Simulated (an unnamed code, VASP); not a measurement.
WSe2: VASP beside the unnamed code

```
W Se
1.0
     3.43902    0.00000    0.00000
    -1.71951    2.76298    0.00000
     0.00000    0.00000   24.08179
W Se
2 4
Direct
  0.66667 0.33333 0.14239
  0.33333 0.66667 0.85761
  0.33333 0.66667 0.21135
  0.66667 0.33333 0.92662
  0.33333 0.66667 0.07338
  0.66667 0.33333 0.78865
```

Change from the starting cell: strain +0.0375 x Voigt [1, -1, 0, 0, 0, 0], atoms carried along.

Alike in both runs: task single point; functional r2SCAN; k mesh 12 × 12 × 2; occupations gaussian, width 0.05 eV; no spin polarisation.

```csv
,VASP,unnamed code
version,VASP 6.6.1,unnamed code
potentials or method,"VASP PAW PBE potentials, release 64 (W_sv, Se)","scalar-relativistic, plane waves, PAW"
plane-wave cutoff (eV),550,500
valence electrons in the cell,52,92
```

VASP gave:

| Quantity | Value |
| --- | --- |
| gap on the k mesh at the Fermi level (eV) | 1.60 |
| least direct gap on the mesh (eV) | 1.60 |
| rms of the force components (eV/Å) | 0.242 |

**Question.** What did the unnamed code give for the same quantities?

**Answer.** gap on the k mesh at the Fermi level (eV): 1.60; least direct gap on the mesh (eV): 1.60; rms of the force components (eV/Å): 0.238.

VASP's potentials were made for PBE, not for r2SCAN. Atom by atom the forces differ by 0.021 eV/Å (rms over components). VASP's potentials hold 52 valence electrons a cell and the unnamed code's 92, so a difference there can come from the potentials and not from the codes.

Spin-orbit coupling is off throughout.

Cost of the runs:

|  | VASP | unnamed code |
| --- | --- | --- |
| wall time | not given | 63 s |
| run on | 1 core | 1 thread |
| processor | virtual AMD Turin | Intel Xeon 6975P-C (Granite Rapids) |
| launch command | `mpirun -np 1 vasp_std > vasp.out` | `dft run input.yaml --threads 1 --pin off --max-ram 2560MiB --backend cpu --events-out ev --progress --plain --runs-dir out` |

Each run was timed once on a shared host, so it is rough. A time includes anything else that the run computed. The unnamed code was a development build. These times show the scale of the cost.
